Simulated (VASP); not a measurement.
# Sc5Al (P4/mmm) in VASP: notebook

Runs on Sc5Al. Level: PBE. Tasks: relaxation of shape and atoms at fixed volume.

Everything below comes from runs of VASP 6.6.1. Logs are shortened: lines on timing, memory, paths and dates and some standing lists are left out, and cuts for length are marked.

## Step 1: The cell of the first run

The structure is tetragonal, space group P4/mmm (No. 123). Conventional cell: a = 3.149 Å, b = 3.149 Å, c = 12.658 Å, α = 90.00°, β = 90.00°, γ = 90.00°. Within 3.8 Å of Sc (site symmetry 4mm) lie 4 Al at 2.89 Å and 9 Sc at 3.15 to 3.68 Å. Sc (site symmetry 4mm) has 12 Sc at 3.15 to 3.17 Å and 1 Al at 4.10 Å within 4.1 Å. Sc (site symmetry 4/mmm) has 12 Sc at 3.15 Å within 4.1 Å. Within 3.8 Å of Al (site symmetry 4/mmm) lie 8 Sc at 2.89 Å and 4 Al at 3.15 Å.

## Step 2: Relaxation of shape and atoms at fixed volume, PBE (20.92 Å³/atom)

INCAR

```
SYSTEM = Sc5Al
PREC     = Accurate       ! precision mode
ENCUT    = 600            ! plane-wave cutoff, eV
EDIFF    = 1E-6           ! SCF threshold, eV
ISMEAR   = 0              ! smearing method
SIGMA    = 0.1            ! smearing width, eV
LREAL    = .FALSE.        ! projectors in reciprocal space
LASPH    = .TRUE.         ! aspherical terms in the spheres
NELM     = 80             ! most SCF steps
ALGO     = Fast           ! electronic algorithm
ISIF     = 4              ! what is computed and relaxed
LWAVE    = .FALSE.        ! write WAVECAR
LCHARG   = .FALSE.        ! write CHGCAR
GGA      = PE             ! functional
IBRION   = 2              ! ionic algorithm
NSW      = 50             ! ionic steps
EDIFFG   = -0.01          ! ionic threshold
```

KPOINTS

```
regular mesh
0
G
  12 12 4
  0 0 0
```

POSCAR

```
Sc5Al
1.0
    3.1492977546      0.0000000000      0.0000000000
    0.0000000000      3.1492977546      0.0000000000
    0.0000000000      0.0000000000     12.6578354856
Sc Al
5 1
Direct
    0.0000000000      0.0000000000      0.6452044290
    0.5000000000      0.5000000000      0.8235833138
    0.0000000000      0.0000000000      0.0000000000
    0.5000000000      0.5000000000      0.1764166862
    0.0000000000      0.0000000000      0.3547955710
    0.5000000000      0.5000000000      0.5000000000
```

Potentials or basis: VASP PAW PBE potentials, release 64 (Sc_sv, Al).

Launch:

```
$ cat potpaw_PBE.64/Sc_sv/POTCAR potpaw_PBE.64/Al/POTCAR > POTCAR
$ mpirun -np 1 vasp_std > vasp.out
```

OUTCAR:

```text
SYSTEM = Sc5Al
   PREC = Accurate
   ENCUT = 600
   EDIFF = 1E-6
   ISMEAR = 0
   LREAL = .FALSE.
   LASPH = .TRUE.
   NELM = 80
   ISIF = 4
   GGA = PE
   IBRION = 2
   NSW = 50
   EDIFFG = -0.01

 ion  position               nearest neighbor table
   1  0.000  0.000  0.645-   6 2.89   6 2.89   6 2.89   6 2.89   2 3.17   2 3.17   2 3.17   2 3.17

   2  0.500  0.500  0.824-   3 3.15   3 3.15   3 3.15   3 3.15   1 3.17   1 3.17   1 3.17   1 3.17

   3  0.000  0.000  0.000-   2 3.15   4 3.15   2 3.15   4 3.15   2 3.15   4 3.15   2 3.15   4 3.15

   4  0.500  0.500  0.176-   3 3.15   3 3.15   3 3.15   3 3.15   5 3.17   5 3.17   5 3.17   5 3.17

   5  0.000  0.000  0.355-   6 2.89   6 2.89   6 2.89   6 2.89   4 3.17   4 3.17   4 3.17   4 3.17

   6  0.500  0.500  0.500-   1 2.89   5 2.89   1 2.89   5 2.89   1 2.89   5 2.89   1 2.89   5 2.89

  LATTYP: Found a simple tetragonal cell.
 ALAT       =     3.1492977546
 C/A-ratio  =     4.0192565048

  Lattice vectors:

 A1 = (   3.1492977546,   0.0000000000,   0.0000000000)
 A2 = (   0.0000000000,   3.1492977546,   0.0000000000)
 A3 = (   0.0000000000,   0.0000000000,  12.6578354856)

Analysis of symmetry for initial positions (statically):
=====================================================================
 Subroutine PRICEL returns:
 Original cell was already a primitive cell.

 Routine SETGRP: Setting up the symmetry group for a
 simple tetragonal supercell.

 Subroutine GETGRP returns: Found 16 space group operations
 (whereof 16 operations were pure point group operations)
 out of a pool of 16 trial point group operations.

The static configuration has the point symmetry D_4h.

Analysis of symmetry for dynamics (positions and initial velocities):
=====================================================================
 Subroutine PRICEL returns:
 Original cell was already a primitive cell.

 Routine SETGRP: Setting up the symmetry group for a
 simple tetragonal supercell.

 Subroutine GETGRP returns: Found 16 space group operations
 (whereof 16 operations were pure point group operations)
 out of a pool of 16 trial point group operations.

The dynamic configuration has the point symmetry D_4h.

 Subroutine INISYM returns: Found 16 space group operations
 (whereof 16 operations are pure point group operations),
 and found     1 'primitive' translations

----------------------------------------------------------------------------------------

                                     Primitive cell

  volume of cell :     125.5414

  direct lattice vectors                    reciprocal lattice vectors
     3.149297755  0.000000000  0.000000000     0.317531106  0.000000000  0.000000000
     0.000000000  3.149297755  0.000000000     0.000000000  0.317531106  0.000000000
     0.000000000  0.000000000 12.657835486     0.000000000  0.000000000  0.079002449

  length of vectors
     3.149297755  3.149297755 12.657835486     0.317531106  0.317531106  0.079002449

  position of ions in fractional coordinates (direct lattice)
     0.000000000  0.000000000  0.645204429
     0.500000000  0.500000000  0.823583314
     0.000000000  0.000000000  0.000000000
     0.500000000  0.500000000  0.176416686
     0.000000000  0.000000000  0.354795571
     0.500000000  0.500000000  0.500000000

  ion indices of the primitive-cell ions
   primitive index   ion index
                 1           1
                 2           2
                 3           3
                 4           4
                 5           5
                 6           6

----------------------------------------------------------------------------------------

 KPOINTS: regular mesh

Automatic generation of k-mesh.
 Grid dimensions read from file:
 generate k-points for:   12   12    4

 Generating k-lattice:

  Cartesian coordinates                     Fractional coordinates (reciprocal lattice)
     0.026460926  0.000000000  0.000000000     0.083333333  0.000000000  0.000000000
     0.000000000  0.026460926  0.000000000     0.000000000  0.083333333  0.000000000
     0.000000000  0.000000000  0.019750612     0.000000000  0.000000000  0.250000000

  Length of vectors
     0.026460926  0.026460926  0.019750612

  Shift w.r.t. Gamma in fractional coordinates (k-lattice)
     0.000000000  0.000000000  0.000000000

 Subroutine IBZKPT returns following result:
 ===========================================

 Found     84 irreducible k-points:

 Following reciprocal coordinates:
            Coordinates               Weight
  0.000000  0.000000  0.000000      1.000000
  0.083333  0.000000  0.000000      4.000000
  0.166667  0.000000  0.000000      4.000000
  0.250000  0.000000  0.000000      4.000000
  0.333333  0.000000  0.000000      4.000000
  0.416667  0.000000  0.000000      4.000000
[... 16 lines left out ...]
  0.333333  0.333333  0.000000      4.000000
  0.416667  0.333333  0.000000      8.000000
 [... further k-points ...]
   k-points           NKPTS =     84   k-points in BZ     NKDIM =     84   number of bands    NBANDS=     34
   number of dos      NEDOS =    301   number of ions     NIONS =      6
   total plane-waves  NPLWV =  84672
   dimension x,y,z NGX =    28 NGY =   28 NGZ =  108
   dimension x,y,z NGXF=    56 NGYF=   56 NGZF=  216
   ions per type =               5   1
   NGX,Y,Z   is equivalent  to a cutoff of  14.78, 14.78, 14.18 a.u.
   NGXF,Y,Z  is equivalent  to a cutoff of  29.56, 29.56, 28.37 a.u.
 SYSTEM =  Sc5Al
   PREC   = accura    normal or accurate (medium, high low for compatibility)
   ISTART =      0    job   : 0-new  1-cont  2-samecut
   ICHARG =      2    charge: 1-file 2-atom 10-const
   ISPIN  =      1    spin polarized calculation?
   LNONCOLLINEAR =      F non collinear calculations
   LSORBIT =      F    spin-orbit coupling
   LASPH  =      T    aspherical Exc in radial PAW
   ENCUT  =  600.0 eV  44.10 Ry    6.64 a.u.   6.29  6.29 25.28*2*pi/ulx,y,z
   NELM   =     80;   NELMIN=  2; NELMDL= -5     # of ELM steps
   EDIFF  = 0.1E-05   stopping-criterion for ELM
   LREAL  =      F    real-space projection
   EDIFFG = -.1E-01   stopping-criterion for IOM
   NSW    =     50    number of steps for IOM
   IBRION =      2    ionic relax: 0-MD 1-quasi-New 2-CG
   NFREE  =      1    steps in history (QN), initial steepest desc. (CG)
   ISIF   =      4    stress and relaxation
   ISYM   =      2    0-nonsym 1-usesym 2-fastsym
   POTIM  = 0.5000    time-step for ionic-motion
   TEBEG  =    0.0;   TEEND  =   0.0 temperature during run
   PSTRESS=    0.0 pullay stress
   NELECT =      58.0000    total number of electrons
   NUPDOWN=      -1.0000    fix difference up-down
   EMIN   =  10.00;   EMAX   =-10.00  energy-range for DOS
   EFERMI =   0.00;   METHOD = LEGACY
   ISMEAR =     0;   SIGMA  =   0.10  broadening in eV -4-tet -1-fermi 0-gaus
   EFERMI_NEDOS =   21; number of points for ismear=-14 and -15
   IALGO  =     68    algorithm
   IMIX   =      4    mixing-type and parameters
     AMIX     =   0.40;   BMIX     =  1.00
     AMIX_MAG =   1.60;   BMIX_MAG =  1.00
  volume/ion in A,a.u.               =      20.92       141.20
  Fermi-wavevector in a.u.,A,eV,Ry     =   1.265577  2.391594 21.792245  1.601685
  Thomas-Fermi vector in A             =   2.398823
   LORBIT       =      0    0 simple, 1 ext, 2 COOP (PROOUT), +10 PAW based schemes
   GGA     = PE    functional components
   LHFCALC =     F    Hartree Fock is set to
   AEXX    =    0.0000 exact exchange contribution
   IVDW    =     0    specifies the selected vdW correction
   LEPSILON=     F    determine dielectric tensor
   LRPA    =     F    only Hartree local field effects (RPA)
 conjugate gradient relaxation of ions
 non-spin polarized calculation
 RMM-DIIS sequential band-by-band and
 Gauss-broadening in eV      SIGMA  =   0.10
  energy-cutoff  :      600.00
  volume of cell :      125.54
 maximum number of plane-waves:      4224
 NGX is ok and might be reduce to    28

--------------------------------------- Ionic step        1  -------------------------------------------

 number of electron      58.0000010 magnetization

 Free energy of the ion-electron system (eV)
  ---------------------------------------------------
  ext. energy  EPLUGINS =         0.00000000
  ---------------------------------------------------
  free energy    TOTEN  =       -35.56416756 eV

  energy without entropy =      -35.52846595  energy(sigma->0) =      -35.54631675

------------------------ aborting loop because EDIFF is reached ----------------------------------------

  FORCE on cell =-STRESS in cart. coord.  units (eV):
  Direction    XX          YY          ZZ          XY          YZ          ZX
  --------------------------------------------------------------------------------------
  -------------------------------------------------------------------------------------
  Total        5.1561349      5.1561349      5.2313638      0.0000000      0.0000000      0.0000000
  in kB       65.8033433     65.8033433     66.7634261      0.0000000      0.0000000      0.0000000
  external PRESSURE =      66.1233709 kB  Pullay stress =       0.0000000 kB
[... 185 lines left out ...]
  energy  without entropy=      -35.5294139673  energy(sigma->0) =      -35.54720609

--------------------------------------- Ionic step        6  -------------------------------------------

 number of electron      58.0000009 magnetization

 Free energy of the ion-electron system (eV)
  ---------------------------------------------------
  ext. energy  EPLUGINS =         0.00000000
  ---------------------------------------------------
  free energy    TOTEN  =       -35.56504358 eV

  energy without entropy =      -35.52946600  energy(sigma->0) =      -35.54725479

 E-fermi :   4.8725     XC(G=0): -10.3544

 val. band max:        4.8701812042   @ k =   0.4167   0.3333   0.0000
 cond. band min:       4.8806913803   @ k =   0.2500   0.1667   0.0000
 fundamental gap:      0.0105101761
 Fermi energy:         4.8724886909

 k-point     1 :       0.0000    0.0000    0.0000
  band No.  band energies     occupation
      1     -44.3133      2.00000
      2     -44.3094      2.00000
      3     -44.2539      2.00000
      4     -44.1966      2.00000
      5     -44.1657      2.00000
      6     -23.1283      2.00000
[... 877 lines left out ...]
     33       5.5175      0.00000
     34       6.0166      0.00000

 [... further k-points ...]

------------------------ aborting loop because EDIFF is reached ----------------------------------------

  FORCE on cell =-STRESS in cart. coord.  units (eV):
  Direction    XX          YY          ZZ          XY          YZ          ZX
  --------------------------------------------------------------------------------------
  -------------------------------------------------------------------------------------
  Total        5.1320853      5.1320853      5.1350577      0.0000000     -0.0000000      0.0000000
  in kB       65.4964189     65.4964189     65.5343528      0.0000000     -0.0000000      0.0000000
  external PRESSURE =      65.5090635 kB  Pullay stress =       0.0000000 kB
[... 21 lines left out ...]
  FREE ENERGIE OF THE ION-ELECTRON SYSTEM (eV)
  ---------------------------------------------------
  free  energy   TOTEN  =       -35.5650435752 eV

  energy  without entropy=      -35.5294660029  energy(sigma->0) =      -35.54725479

 reached required accuracy - stopping structural energy minimisation
```

Run time: 76 min. Hardware: 1 thread of Intel Xeon 8259CL, shared host; peak memory 0.53 GiB.

What came out:

- Free energy: -35.5650 eV
- Energy gained by relaxing: 0.1 meV/atom
- Ionic steps: 6
- Pressure after relaxing: 6.6 GPa
- Largest force after relaxing: 0.003 eV/Å
- Band gap on the k mesh: zero (bands 29 and 30 overlap by 0.82 eV)

Forces on the atoms (eV/Å):
```
Sc   0.000  0.000 -0.003
Sc   0.000  0.000  0.002
Sc   0.000  0.000  0.000
Sc   0.000  0.000 -0.002
Sc   0.000  0.000  0.003
Al   0.000  0.000  0.000
```

The path:
```
step  energy change (eV)  largest force (eV/Å)  pressure (GPa)  volume (Å³)
   1              0.0000                0.0568            6.61       125.54
   2             -0.0003                0.0400            6.60       125.54
   3             -0.0007                0.0217            6.56       125.54
   4             -0.0007                0.0235            6.56       125.54
   5             -0.0008                0.0132            6.56       125.54
   6             -0.0009                0.0033            6.55       125.54
```

Final structure:
```
CELL_PARAMETERS angstrom
3.14442 0.00000 0.00000
0.00000 3.14442 0.00000
0.00000 0.00000 12.69710
ATOMIC_POSITIONS crystal
Sc 0.00000 0.00000 0.64618
Sc 0.50000 0.50000 0.82408
Sc 0.00000 0.00000 0.00000
Sc 0.50000 0.50000 0.17592
Sc 0.00000 0.00000 0.35382
Al 0.50000 0.50000 0.50000
```

## Step 3: Relaxation of shape and atoms at fixed volume, PBE (22.30 Å³/atom)

This run uses another cell than the first one, of 22.30 Å³/atom.

INCAR

```
SYSTEM = Sc5Al
PREC = Accurate ; ENCUT = 600
EDIFF = 1E-6 ; ISMEAR = 0
SIGMA = 0.1 ; LREAL = .False.
LASPH = .True. ; NELM = 60
ALGO = Fast ; ISIF = 4
LWAVE = .False. ; LCHARG = .False.
GGA = PE ; IBRION = 2
NSW = 50 ; EDIFFG = -0.01
```

KPOINTS

```
Automatic mesh
0
Gamma
  12 12 4
  0 0 0
```

POSCAR

```
Sc5Al
1.0
    3.2189611885      0.0000000000      0.0000000000
    0.0000000000      3.2189611885      0.0000000000
    0.0000000000      0.0000000000     12.9147426096
Sc Al
5 1
Direct
    0.0000000000      0.0000000000      0.6434030000
    0.5000000000      0.5000000000      0.8223780000
    0.0000000000      0.0000000000      0.0000000000
    0.5000000000      0.5000000000      0.1776220000
    0.0000000000      0.0000000000      0.3565970000
    0.5000000000      0.5000000000      0.5000000000
```

Potentials or basis: VASP PAW PBE potentials, release 64 (Sc_sv, Al).

Launch:

```
$ cat potpaw_PBE.64/Sc_sv/POTCAR potpaw_PBE.64/Al/POTCAR > POTCAR
$ mpirun -np 1 vasp_std > vasp.out
```

Run time: 34 min. Hardware: 1 thread of Intel Xeon Platinum 8259CL at 2.50GHz (Skylake/Cascade Lake), shared host; peak memory 0.55 GiB.

It converged, with:

* Free energy: -35.7804 eV
* Energy gained by relaxing: 0.1 meV/atom
* Ionic steps: 5
* Pressure after relaxing: 2.0 GPa
* Largest force after relaxing: 0.007 eV/Å
* Band gap on the k mesh: zero (bands 29 and 30 overlap by 0.76 eV)

Forces in eV/Å, atoms in the order of the input:
```
Sc   0.000  0.000 -0.002
Sc   0.000  0.000  0.007
Sc   0.000  0.000  0.000
Sc   0.000  0.000 -0.007
Sc   0.000  0.000  0.002
Al   0.000  0.000  0.000
```

Step by step:
| step | energy change (eV) | largest force (eV/Å) | pressure (GPa) | volume (Å³) |
| --- | --- | --- | --- | --- |
| 1 | 0.0000 | 0.0483 | 2.01 | 133.82 |
| 2 | -0.0002 | 0.0349 | 2.00 | 133.82 |
| 3 | -0.0005 | 0.0187 | 1.99 | 133.82 |
| 4 | -0.0007 | 0.0165 | 1.96 | 133.82 |
| 5 | -0.0007 | 0.0070 | 1.96 | 133.82 |

Final structure:
```
CELL_PARAMETERS angstrom
3.21749 0.00000 0.00000
0.00000 3.21749 0.00000
0.00000 0.00000 12.92654
ATOMIC_POSITIONS crystal
Sc 0.00000 0.00000 0.64433
Sc 0.50000 0.50000 0.82286
Sc 0.00000 0.00000 0.00000
Sc 0.50000 0.50000 0.17714
Sc 0.00000 0.00000 0.35567
Al 0.50000 0.50000 0.50000
```

Levels at points of the mesh, in eV from the Fermi level:
| k point | band 27 | band 28 | band 29 | band 30 | band 31 | band 32 |
| --- | --- | --- | --- | --- | --- | --- |
| (0.00, 0.00, 0.00) | -0.59 | -0.20 | 0.09 | 0.88 | 1.34 | 1.43 |
| (0.50, 0.00, 0.00) | -0.81 | -0.40 | 0.20 | 0.23 | 0.30 | 0.65 |
| (0.50, 0.50, 0.00) | -0.95 | -0.56 | -0.56 | 0.07 | 0.07 | 0.42 |
| (0.00, 0.00, 0.50) | -0.54 | -0.35 | 0.28 | 0.72 | 1.39 | 1.40 |
| (0.50, 0.00, 0.50) | -0.78 | -0.35 | 0.20 | 0.21 | 0.23 | 0.58 |
| (0.50, 0.50, 0.50) | -1.07 | -0.48 | -0.48 | -0.17 | -0.17 | 0.84 |
